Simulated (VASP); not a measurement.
The system is MnO.

```xyz
2
Lattice="0.0000 2.2220 2.2220 2.2220 0.0000 2.2220 2.2220 2.2220 0.0000" Properties=species:S:1:pos:R:3 pbc="T T T"
Mn    0.0000    0.0000    0.0000
O     2.2220    2.2220    2.2220
```

Base run:

- Program: VASP 6.6.1
- Functional: PBE-based screened hybrid with 35 % exact exchange
- Potentials or basis: VASP PAW PBE potentials, release 64 (Mn_pv, O)
- Cutoff: 520 eV
- k mesh: 6 × 6 × 6
- Occupations: fermi-dirac, width 0.05 eV
- Spin: collinear spin, ferromagnetic start
- Starting moments: [4.0, 0.0] μB

Its results: band gap on the k mesh 2.08 eV (least direct gap 4.70 eV); pressure 0.5 GPa; net moment 5.00 μB per cell; site moments Mn +4.61; O +0.19 μB.

Question: The run is repeated on the same cell with these changes: functional from PBE-based screened hybrid with 35 % exact exchange to PBE-based screened hybrid with 25 % exact exchange; share of exact exchange from 0.35 to 0.25. What comes out?

Answer: Band gap on the k mesh 1.25 eV (least direct gap 4.06 eV); pressure 1.8 GPa; net moment 5.00 μB per cell; site moments Mn +4.58; O +0.20 μB.

Caveats: the PAW data sets were made with another functional, which shifts forces and pressure a little; a cell with one magnetic atom can't hold antiferromagnetic order, which such compounds often take.

A k mesh can miss the band edges.

Of two timed runs behind this (inputs of 2 atoms), the shorter took 10 min of wall time and the longer 37 min, on 4 MPI ranks of Intel Xeon Platinum 8488C (Sapphire Rapids) or virtual AMD Turin. Launch command: `mpirun -np 4 vasp_std > vasp.out`. The hosts were shared with other jobs, which can slow a run.
